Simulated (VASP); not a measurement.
# Bi2Se3 (R-3m) in VASP: further runs, part 2 of 2

VASP 6.6.1. Earlier steps stand in the parts before.

## 3. Single point, BLYP

This run uses another cell than the first one, of 26.68 Å³/atom.

Input file INCAR:

```
AGGAC = 1.0
AGGAX = 1.0
ALDAC = 0.0
ALDAX = 1.0
ALGO = Normal
EDIFF = 1E-6
ENCUT = 520
GGA = B5
ISIF = 2
ISMEAR = -1
LASPH = True
LCHARG = False
LREAL = False
LWAVE = False
NBANDS = 32
NELM = 100
PREC = Accurate
SIGMA = 0.05
```

Input file KPOINTS:

```
k-points
0
Gamma
  8 8 8
```

Input file POSCAR:

```
Bi2Se3
1.0
    2.0292126242      1.1715664548      9.3504759364
   -2.0292126242      1.1715664548      9.3504759364
    0.0000000000     -2.3431329097      9.3504759364
Bi Se
2 3
Direct
    0.5992000000      0.5992000000      0.5992000000
    0.4008000000      0.4008000000      0.4008000000
    0.7883000000      0.7883000000      0.7883000000
    0.2117000000      0.2117000000      0.2117000000
    0.0000000000      0.0000000000      0.0000000000
```

Potentials or basis: VASP PAW PBE potentials, release 64 (Bi_d, Se).

The run is started by

```console
cat potpaw_PBE.64/Bi_d/POTCAR potpaw_PBE.64/Se/POTCAR > POTCAR
mpirun -np 1 vasp_std > vasp.out
```

OUTCAR:

```text
EDIFF = 1E-6
   ENCUT = 520
   GGA = B5
   ISIF = 2
   ISMEAR = -1
   LASPH = True
   LREAL = False
   NELM = 100
   PREC = Accurate

 ion  position               nearest neighbor table
   1  0.599  0.599  0.599-   4 2.79   4 2.79   4 2.79   5 3.01   5 3.01   5 3.01
   2  0.401  0.401  0.401-   3 2.79   3 2.79   3 2.79   5 3.01   5 3.01   5 3.01
   3  0.788  0.788  0.788-   2 2.79   2 2.79   2 2.79
   4  0.212  0.212  0.212-   1 2.79   1 2.79   1 2.79
   5  0.000  0.000  0.000-   1 3.01   1 3.01   2 3.01   2 3.01   1 3.01   2 3.01

  LATTYP: Found a trigonal (rhomboedric) cell.
 ALAT       =     9.6395887915
 COS(alpha) =     0.9113725833

  Lattice vectors:

 A1 = (   2.0292126242,   1.1715664548,   9.3504759364)
 A2 = (  -2.0292126242,   1.1715664548,   9.3504759364)
 A3 = (   0.0000000000,  -2.3431329097,   9.3504759364)

Analysis of symmetry for initial positions (statically):
=====================================================================
 Subroutine PRICEL returns:
 Original cell was already a primitive cell.

 Routine SETGRP: Setting up the symmetry group for a
 trigonal (rhombohedral) supercell.

 Subroutine GETGRP returns: Found 12 space group operations
 (whereof 12 operations were pure point group operations)
 out of a pool of 12 trial point group operations.

The static configuration has the point symmetry D_3d.

Analysis of symmetry for dynamics (positions and initial velocities):
=====================================================================
 Subroutine PRICEL returns:
 Original cell was already a primitive cell.

 Routine SETGRP: Setting up the symmetry group for a
 trigonal (rhombohedral) supercell.

 Subroutine GETGRP returns: Found 12 space group operations
[... 124 lines left out ...]
   ISMEAR =    -1;   SIGMA  =   0.05  broadening in eV -4-tet -1-fermi 0-gaus
   EFERMI_NEDOS =   21; number of points for ismear=-14 and -15
   IALGO  =     38    algorithm
   IMIX   =      4    mixing-type and parameters
     AMIX     =   0.40;   BMIX     =  1.00
     AMIX_MAG =   1.60;   BMIX_MAG =  1.00
  volume/ion in A,a.u.               =      26.68       180.01
  Fermi-wavevector in a.u.,A,eV,Ry     =   1.164471  2.200532 18.449408  1.355993
  Thomas-Fermi vector in A             =   2.301009
   LORBIT       =      0    0 simple, 1 ext, 2 COOP (PROOUT), +10 PAW based schemes
   GGA     = B5    functional components
   LHFCALC =     F    Hartree Fock is set to
   AEXX    =    0.0000 exact exchange contribution
   IVDW    =     0    specifies the selected vdW correction
   LEPSILON=     F    determine dielectric tensor
   LRPA    =     F    only Hartree local field effects (RPA)
 non-spin polarized calculation
  energy-cutoff  :      520.00
  volume of cell :      133.38
 maximum number of plane-waves:      3617
   NGX = 35   NGY = 35   NGZ = 35

 number of electron      47.9999996 magnetization

 Free energy of the ion-electron system (eV)
  ---------------------------------------------------
  ext. energy  EPLUGINS =         0.00000000
  ---------------------------------------------------
  free energy    TOTEN  =       -16.61731022 eV

  energy without entropy =      -16.61711114  energy(sigma->0) =      -16.61721068

 E-fermi :   6.3302     XC(G=0):  -9.1808

 val. band max:        6.2206452871   @ k =   0.0000   0.0000   0.0000
 cond. band min:       6.4401808018   @ k =   0.0000   0.0000   0.0000
 fundamental gap:      0.2195355147
 Fermi energy:         6.3302333042

 k-point     1 :       0.0000    0.0000    0.0000
  band No.  band energies     occupation
      1     -17.0193      2.00000
      2     -17.0193      2.00000
      3     -17.0164      2.00000
      4     -17.0164      2.00000
      5     -16.9960      2.00000
      6     -16.9927      2.00000
[... 829 lines left out ...]
     31      10.9241      0.00000
     32      12.6502      0.00000

 [... further k-points ...]

------------------------ aborting loop because EDIFF is reached ----------------------------------------

  FORCE on cell =-STRESS in cart. coord.  units (eV):
  Direction    XX          YY          ZZ          XY          YZ          ZX
  --------------------------------------------------------------------------------------
  -------------------------------------------------------------------------------------
  Total       10.0358092     10.0358092      9.6359111      0.0000000     -0.0000000      0.0000000
  in kB      120.5545285    120.5545285    115.7507771      0.0000000     -0.0000000      0.0000000
  external PRESSURE =     118.9532780 kB  Pullay stress =       0.0000000 kB

 VOLUME and BASIS-vectors are now :
 -----------------------------------------------------------------------------
  energy-cutoff  :      520.00
  volume of cell :      133.38
      direct lattice vectors                 reciprocal lattice vectors
     2.029212624  1.171566455  9.350475936     0.246400990  0.142259678  0.035648809
    -2.029212624  1.171566455  9.350475936    -0.246400990  0.142259678  0.035648809
     0.000000000 -2.343132910  9.350475936     0.000000000 -0.284519356  0.035648809

 POSITION                                       TOTAL-FORCE (eV/Angst)
 -----------------------------------------------------------------------------------
      0.00000     -0.00000     16.80842         0.000000     -0.000000      0.343357
      0.00000     -0.00000     11.24301         0.000000      0.000000     -0.343357
      0.00000     -0.00000     22.11294         0.000000     -0.000000      0.877270
      0.00000     -0.00000      5.93849         0.000000      0.000000     -0.877270
      0.00000      0.00000      0.00000         0.000000      0.000000      0.000000
 -----------------------------------------------------------------------------------
    total drift:                                0.000000      0.000000      0.000000

  FREE ENERGIE OF THE ION-ELECTRON SYSTEM (eV)
  ---------------------------------------------------
  free  energy   TOTEN  =       -16.6173102223 eV

  energy  without entropy=      -16.6171111361  energy(sigma->0) =      -16.61721068
```

Wall time 16 min (1 thread of AMD EPYC 9R45 (Zen 5), shared host); peak memory 0.8 GiB.

Results:

- Free energy: -16.6173 eV
- Pressure: 11.9 GPa
- Largest force: 0.877 eV/Å
- Band gap on the k mesh: 0.22 eV

Forces in eV/Å, atoms in the order of the input:
```
Bi   0.000  0.000  0.343
Bi   0.000  0.000 -0.343
Se   0.000  0.000  0.877
Se   0.000  0.000 -0.877
Se   0.000  0.000  0.000
```

Stress tensor (GPa, compression positive):
```
12.06  0.00  0.00
 0.00 12.06  0.00
 0.00  0.00 11.58
```

Caveat: the cell stands under pressure; the PAW data sets were made with another functional, which shifts forces and pressure a little; spin-orbit coupling is left out, which moves the levels of the heavy elements. A k mesh can miss the band edges.
